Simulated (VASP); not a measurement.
# Ca3Cl2 in VASP: notebook

Runs on Ca3Cl2. Level: PBE. Tasks: single point.

All numbers are computed with VASP 6.6.1; they aren't measurements. Logs are shortened: lines on timing, memory, paths and dates and some standing lists are left out, and cuts for length are marked.

## (1) The cell of the first run

The typed cell holds 5 atoms: a = 5.698 Å, b = 5.582 Å, c = 5.582 Å, α = 90.09°, β = 90.00°, γ = 90.00°.

The cell was generated, and may not be a known phase.

## (2) Single point, PBE

INCAR

```
SYSTEM = Ca3Cl2
PREC = Accurate ; ENCUT = 520
EDIFF = 1E-7 ; ISMEAR = 0
SIGMA = 0.1 ; LREAL = .False.
LASPH = .True. ; NELM = 60
ALGO = Normal ; ISIF = 2
LWAVE = .False. ; LCHARG = .False.
GGA = PE ; NBANDS = 30
```

KPOINTS

```
regular mesh
0
Gamma
  4 4 4
  0 0 0
```

POSCAR

```
Ca3Cl2
1.0
    5.6984000245      0.0000000000      0.0000000000
    0.0000000000      3.9500776727      3.9438982731
    0.0000000000     -3.9500776727      3.9438982731
Ca Cl
3 2
Direct
    0.0000000000      0.5630469350      0.5630469350
    0.5000000000      0.5629562058      0.0629986344
    0.5000000000      0.0629986344      0.5629562058
    0.0000000000      0.5630510434      0.0630710048
    0.0000000000      0.0630710048      0.5630510434
```

Potentials or basis: VASP PAW PBE potentials, release 64 (Ca_sv, Cl).

Command:

```
$ cat potpaw_PBE.64/Ca_sv/POTCAR potpaw_PBE.64/Cl/POTCAR > POTCAR
$ mpirun -np 1 vasp_std > vasp.out
```

OUTCAR:

```text
SYSTEM = Ca3Cl2
   PREC = Accurate
   ENCUT = 520
   EDIFF = 1E-7
   ISMEAR = 0
   LREAL = .False.
   LASPH = .True.
   NELM = 60
   ISIF = 2
   GGA = PE

 ion  position               nearest neighbor table
   1  0.000  0.563  0.563-   4 2.79   5 2.79   5 2.79   4 2.79
   2  0.500  0.563  0.063-   4 2.85   4 2.85
   3  0.500  0.063  0.563-   5 2.85   5 2.85
   4  0.000  0.563  0.063-   1 2.79   1 2.79   2 2.85   2 2.85
   5  0.000  0.063  0.563-   1 2.79   1 2.79   3 2.85   3 2.85

  LATTYP: Found a base centered orthorhombic cell.
 ALAT       =     7.8877965462
 B/A-ratio  =     1.0015668253
 C/A-ratio  =     0.7224324298

  Lattice vectors:

 A1 = (   0.0000000000,   3.9500776727,   3.9438982731)
 A2 = (   0.0000000000,  -3.9500776727,   3.9438982731)
 A3 = (   5.6984000245,   0.0000000000,   0.0000000000)

Analysis of symmetry for initial positions (statically):
=====================================================================
 Subroutine PRICEL returns:
 Original cell was already a primitive cell.

 Routine SETGRP: Setting up the symmetry group for a
 base centered orthorhombic supercell.

 Subroutine GETGRP returns: Found  4 space group operations
 (whereof  4 operations were pure point group operations)
 out of a pool of  8 trial point group operations.

The static configuration has the point symmetry C_2v.

Analysis of symmetry for dynamics (positions and initial velocities):
=====================================================================
 Subroutine PRICEL returns:
 Original cell was already a primitive cell.

 Routine SETGRP: Setting up the symmetry group for a
 base centered orthorhombic supercell.

 Subroutine GETGRP returns: Found  4 space group operations
 (whereof  4 operations were pure point group operations)
 out of a pool of  8 trial point group operations.

The dynamic configuration has the point symmetry C_2v.

 Subroutine INISYM returns: Found  4 space group operations
 (whereof  4 operations are pure point group operations),
 and found     1 'primitive' translations

----------------------------------------------------------------------------------------

                                     Primitive cell

  volume of cell :     177.5474

  direct lattice vectors                    reciprocal lattice vectors
     5.698400024  0.000000000  0.000000000     0.175487855  0.000000000  0.000000000
     0.000000000  3.950077673  3.943898273     0.000000000  0.126579789  0.126778118
     0.000000000 -3.950077673  3.943898273     0.000000000 -0.126579789  0.126778118

  length of vectors
     5.698400024  5.581885632  5.581885632     0.175487855  0.179151149  0.179151149

  position of ions in fractional coordinates (direct lattice)
     0.000000000  0.563046935  0.563046935
     0.500000000  0.562956206  0.062998634
     0.500000000  0.062998634  0.562956206
     0.000000000  0.563051043  0.063071005
     0.000000000  0.063071005  0.563051043

  ion indices of the primitive-cell ions
   primitive index   ion index
                 1           1
                 2           2
                 3           3
                 4           4
                 5           5

----------------------------------------------------------------------------------------

 KPOINTS: regular mesh

Automatic generation of k-mesh.
 Grid dimensions read from file:
 generate k-points for:    4    4    4

 Generating k-lattice:

  Cartesian coordinates                     Fractional coordinates (reciprocal lattice)
     0.043871964  0.000000000  0.000000000     0.250000000  0.000000000  0.000000000
     0.000000000  0.031644947  0.031694529     0.000000000  0.250000000 -0.000000000
     0.000000000 -0.031644947  0.031694529     0.000000000 -0.000000000  0.250000000

  Length of vectors
     0.043871964  0.044787787  0.044787787

  Shift w.r.t. Gamma in fractional coordinates (k-lattice)
     0.000000000  0.000000000  0.000000000

 Subroutine IBZKPT returns following result:
 ===========================================

 Found     21 irreducible k-points:

 Following reciprocal coordinates:
            Coordinates               Weight
  0.000000  0.000000  0.000000      1.000000
  0.250000  0.000000  0.000000      2.000000
  0.500000  0.000000  0.000000      1.000000
  0.000000  0.250000 -0.000000      4.000000
  0.250000  0.250000 -0.000000      8.000000
  0.500000  0.250000 -0.000000      4.000000
[... 13 lines left out ...]
  0.250000  0.500000  0.500000      2.000000
  0.500000  0.500000  0.500000      1.000000
   k-points           NKPTS =     21   k-points in BZ     NKDIM =     21   number of bands    NBANDS=     30
   number of dos      NEDOS =    301   number of ions     NIONS =      5
   total plane-waves  NPLWV =  74088
   dimension x,y,z NGX =    42 NGY =   42 NGZ =   42
   dimension x,y,z NGXF=    84 NGYF=   84 NGZF=   84
   ions per type =               3   2
   NGX,Y,Z   is equivalent  to a cutoff of  12.25, 12.51, 12.51 a.u.
   NGXF,Y,Z  is equivalent  to a cutoff of  24.51, 25.02, 25.02 a.u.
 SYSTEM =  Ca3Cl2
   PREC   = accura    normal or accurate (medium, high low for compatibility)
   ISTART =      0    job   : 0-new  1-cont  2-samecut
   ICHARG =      2    charge: 1-file 2-atom 10-const
   ISPIN  =      1    spin polarized calculation?
   LNONCOLLINEAR =      F non collinear calculations
   LSORBIT =      F    spin-orbit coupling
   LASPH  =      T    aspherical Exc in radial PAW
   ENCUT  =  520.0 eV  38.22 Ry    6.18 a.u.  10.60 10.38 10.38*2*pi/ulx,y,z
   NELM   =     60;   NELMIN=  2; NELMDL= -5     # of ELM steps
   EDIFF  = 0.1E-06   stopping-criterion for ELM
   LREAL  =      F    real-space projection
   EDIFFG = 0.1E-05   stopping-criterion for IOM
   NSW    =      0    number of steps for IOM
   IBRION =     -1    ionic relax: 0-MD 1-quasi-New 2-CG
   NFREE  =      0    steps in history (QN), initial steepest desc. (CG)
   ISIF   =      2    stress and relaxation
   ISYM   =      2    0-nonsym 1-usesym 2-fastsym
   POTIM  = 0.5000    time-step for ionic-motion
   TEBEG  =    0.0;   TEEND  =   0.0 temperature during run
   PSTRESS=    0.0 pullay stress
   NELECT =      44.0000    total number of electrons
   NUPDOWN=      -1.0000    fix difference up-down
   EMIN   =  10.00;   EMAX   =-10.00  energy-range for DOS
   EFERMI =   0.00;   METHOD = LEGACY
   ISMEAR =     0;   SIGMA  =   0.10  broadening in eV -4-tet -1-fermi 0-gaus
   EFERMI_NEDOS =   21; number of points for ismear=-14 and -15
   IALGO  =     38    algorithm
   IMIX   =      4    mixing-type and parameters
     AMIX     =   0.40;   BMIX     =  1.00
     AMIX_MAG =   1.60;   BMIX_MAG =  1.00
  volume/ion in A,a.u.               =      35.51       239.63
  Fermi-wavevector in a.u.,A,eV,Ry     =   1.028303  1.943210 14.386887  1.057406
  Thomas-Fermi vector in A             =   2.162292
   LORBIT       =      0    0 simple, 1 ext, 2 COOP (PROOUT), +10 PAW based schemes
   GGA     = PE    functional components
   LHFCALC =     F    Hartree Fock is set to
   AEXX    =    0.0000 exact exchange contribution
   IVDW    =     0    specifies the selected vdW correction
   LEPSILON=     F    determine dielectric tensor
   LRPA    =     F    only Hartree local field effects (RPA)
 non-spin polarized calculation
 Gauss-broadening in eV      SIGMA  =   0.10
  energy-cutoff  :      520.00
  volume of cell :      177.55
 maximum number of plane-waves:      4805
   NGX = 21   NGY = 21   NGZ = 21

 number of electron      44.0000008 magnetization

 Free energy of the ion-electron system (eV)
  ---------------------------------------------------
  ext. energy  EPLUGINS =         0.00000000
  ---------------------------------------------------
  free energy    TOTEN  =       -15.32624618 eV

  energy without entropy =      -15.31550250  energy(sigma->0) =      -15.32087434

 E-fermi :   2.9360     XC(G=0):  -7.7033

 val. band max:        2.9006506639   @ k =   0.0000  -0.2500   0.2500
 cond. band min:       2.9597144452   @ k =   0.2500   0.0000   0.0000
 fundamental gap:      0.0590637813
 Fermi energy:         2.9359899891

 k-point     1 :       0.0000    0.0000    0.0000
  band No.  band energies     occupation
      1     -39.9746      2.00000
      2     -39.5701      2.00000
      3     -39.5625      2.00000
      4     -21.0377      2.00000
      5     -21.0375      2.00000
      6     -20.9214      2.00000
[... 22 lines left out ...]
     29       5.1492      0.00000
     30       5.1809      0.00000

 k-point     2 :       0.2500    0.0000    0.0000
  band No.  band energies     occupation
      1     -39.9745      2.00000
      2     -39.5701      2.00000
      3     -39.5625      2.00000
      4     -21.0369      2.00000
      5     -21.0367      2.00000
      6     -20.9188      2.00000
[... 22 lines left out ...]
     29       5.1160      0.00000
     30       5.1396      0.00000

 k-point     3 :       0.5000    0.0000    0.0000
  band No.  band energies     occupation
      1     -39.9745      2.00000
      2     -39.5701      2.00000
      3     -39.5625      2.00000
      4     -21.0361      2.00000
      5     -21.0359      2.00000
      6     -20.9159      2.00000
[... 22 lines left out ...]
     29       4.9375      0.00000
     30       5.0233      0.00000

 k-point     4 :       0.0000    0.2500   -0.0000
  band No.  band energies     occupation
      1     -39.9745      2.00000
      2     -39.5690      2.00000
      3     -39.5636      2.00000
      4     -21.0491      2.00000
      5     -21.0375      2.00000
      6     -20.9198      2.00000
[... 517 lines left out ...]
     29       5.2573      0.00000
     30       5.2651      0.00000

 k-point    20 :       0.2500    0.5000    0.5000
  band No.  band energies     occupation
      1     -39.9743      2.00000
      2     -39.5663      2.00000
      3     -39.5663      2.00000
      4     -21.0651      2.00000
      5     -21.0650      2.00000
      6     -20.9178      2.00000
[... 22 lines left out ...]
     29       5.5017      0.00000
     30       5.5376      0.00000

 k-point    21 :       0.5000    0.5000    0.5000
  band No.  band energies     occupation
      1     -39.9743      2.00000
      2     -39.5663      2.00000
      3     -39.5662      2.00000
      4     -21.0699      2.00000
      5     -21.0698      2.00000
      6     -20.9208      2.00000
[... 22 lines left out ...]
     29       5.5493      0.00000
     30       5.9799      0.00000

------------------------ aborting loop because EDIFF is reached ----------------------------------------

  FORCE on cell =-STRESS in cart. coord.  units (eV):
  Direction    XX          YY          ZZ          XY          YZ          ZX
  --------------------------------------------------------------------------------------
  -------------------------------------------------------------------------------------
  Total        0.0140266      0.0271539      0.0652444      0.0000000      0.0000000      0.0000000
  in kB        0.1265756      0.2450350      0.5887616      0.0000000      0.0000000      0.0000000
  external PRESSURE =       0.3201241 kB  Pullay stress =       0.0000000 kB

 VOLUME and BASIS-vectors are now :
 -----------------------------------------------------------------------------
  energy-cutoff  :      520.00
  volume of cell :      177.55
      direct lattice vectors                 reciprocal lattice vectors
     5.698400024  0.000000000  0.000000000     0.175487855  0.000000000  0.000000000
     0.000000000  3.950077673  3.943898273     0.000000000  0.126579789  0.126778118
     0.000000000 -3.950077673  3.943898273     0.000000000 -0.126579789  0.126778118

 POSITION                                       TOTAL-FORCE (eV/Angst)
 -----------------------------------------------------------------------------------
      0.00000      0.00000      4.44120         0.000000      0.000000      0.000368
      2.84920      1.97487      2.46870         0.000000      0.000127      0.000356
      2.84920     -1.97487      2.46870         0.000000     -0.000127      0.000356
      0.00000      1.97496      2.46936         0.000000      0.000346     -0.000540
      0.00000     -1.97496      2.46936         0.000000     -0.000346     -0.000540
 -----------------------------------------------------------------------------------
    total drift:                                0.000000      0.000001      0.000790

  FREE ENERGIE OF THE ION-ELECTRON SYSTEM (eV)
  ---------------------------------------------------
  free  energy   TOTEN  =       -15.3262461790 eV

  energy  without entropy=      -15.3155024988  energy(sigma->0) =      -15.32087434
```

Wall time 57 s (1 thread of Intel Xeon 6975P-C (Granite Rapids), shared host); peak memory 0.29 GiB.

Results:

```yaml
Free_energy: -15.3262 eV
Pressure: 0.0 GPa
Band_gap_on_the_k_mesh: zero (bands 22 and 23 overlap by 0.48 eV)
```

## (3) Single point, PBE

INCAR

```
SYSTEM = Ca3Cl2
ALGO     = Normal         ! electronic algorithm
EDIFF    = 1E-6           ! SCF threshold, eV
ENCUT    = 520            ! plane-wave cutoff, eV
GGA      = PE             ! functional
ISIF     = 2              ! what is computed and relaxed
ISMEAR   = 0              ! smearing method
LASPH    = .True.         ! aspherical terms in the spheres
LCHARG   = .False.        ! write CHGCAR
LREAL    = .False.        ! projectors in reciprocal space
LWAVE    = .False.        ! write WAVECAR
NBANDS   = 30             ! bands
NELM     = 60             ! most SCF steps
PREC     = Accurate       ! precision mode
SIGMA    = 0.1            ! smearing width, eV
```

KPOINTS

```
k-points
0
Gamma
  8 8 8
  0 0 0
```

POSCAR

```
Ca3Cl2
1.0
    5.5818856320      0.0000000000      0.0000000000
    0.0000000000      5.5818856320      0.0000000000
    0.0000000000      0.0000000000      5.6984000245
Ca Cl
3 2
Direct
    0.5000000000      0.5000000000      0.0000000000
    0.5000000000      0.0000000000      0.5000000000
    0.0000000000      0.5000000000      0.5000000000
    0.5000000000      0.0000000000      0.0000000000
    0.0000000000      0.5000000000      0.0000000000
```

Potentials or basis: VASP PAW PBE potentials, release 64 (Ca_sv, Cl).

Command:

```
$ cat potpaw_PBE.64/Ca_sv/POTCAR potpaw_PBE.64/Cl/POTCAR > POTCAR
$ mpirun -np 1 vasp_std > vasp.out
```

OUTCAR:

```text
SYSTEM = Ca3Cl2
   EDIFF = 1E-6
   ENCUT = 520
   GGA = PE
   ISIF = 2
   ISMEAR = 0
   LASPH = .True.
   LREAL = .False.
   NELM = 60
   PREC = Accurate

 ion  position               nearest neighbor table
   1  0.500  0.500  0.000-   4 2.79   5 2.79   4 2.79   5 2.79
   2  0.500  0.000  0.500-   4 2.85   4 2.85
   3  0.000  0.500  0.500-   5 2.85   5 2.85
   4  0.500  0.000  0.000-   1 2.79   1 2.79   2 2.85   2 2.85
[... 997 lines left out ...]
  Direction    XX          YY          ZZ          XY          YZ          ZX
  --------------------------------------------------------------------------------------
  -------------------------------------------------------------------------------------
  Total        0.0811624      0.0811624      0.0458714      0.0000000     -0.0000000      0.0000000
  in kB        0.7324039      0.7324039      0.4139405      0.0000000     -0.0000000      0.0000000
  external PRESSURE =       0.6262495 kB  Pullay stress =       0.0000000 kB

 VOLUME and BASIS-vectors are now :
 -----------------------------------------------------------------------------
  energy-cutoff  :      520.00
  volume of cell :      177.55
      direct lattice vectors                 reciprocal lattice vectors
     5.581885632  0.000000000  0.000000000     0.179150930  0.000000000  0.000000000
     0.000000000  5.581885632  0.000000000     0.000000000  0.179150930  0.000000000
     0.000000000  0.000000000  5.698400024     0.000000000  0.000000000  0.175487855

 POSITION                                       TOTAL-FORCE (eV/Angst)
 -----------------------------------------------------------------------------------
      2.79094      2.79094      0.00000         0.000000      0.000000      0.000000
      2.79094      0.00000      2.84920         0.000000      0.000000      0.000000
      0.00000      2.79094      2.84920         0.000000      0.000000      0.000000
      2.79094      0.00000      0.00000         0.000000      0.000000      0.000000
      0.00000      2.79094      0.00000         0.000000      0.000000      0.000000
 -----------------------------------------------------------------------------------
    total drift:                                0.000000     -0.000000     -0.000000

  FREE ENERGIE OF THE ION-ELECTRON SYSTEM (eV)
  ---------------------------------------------------
  free  energy   TOTEN  =       -15.3143245912 eV

  energy  without entropy=      -15.2985909526  energy(sigma->0) =      -15.30645777
```

stdout:

```text
POSCAR found type information on POSCAR CaCl
 POSCAR found :  2 types and       5 ions
 scaLAPACK will be used
 LDA part: xc-table for (Slater+PW92), standard interpolation
 POSCAR, INCAR and KPOINTS ok, starting setup
 FFT: planning ... GRIDC
 FFT: planning ... GRID_SOFT
 FFT: planning ... GRID
 WAVECAR not read
 entering main loop
```

Run time: 2.9 min. Hardware: 1 thread of Intel Xeon 6975P-C (Granite Rapids), shared host; peak memory 0.46 GiB.

What came out:

| Property | Result |
| --- | --- |
| Free energy | -15.3143 eV |
| Pressure | 0.1 GPa |
| Band gap on the k mesh | zero (bands 22 and 23 overlap by 0.48 eV) |

The gap in the log of VASP goes by the Fermi energy; the results here count the filled bands.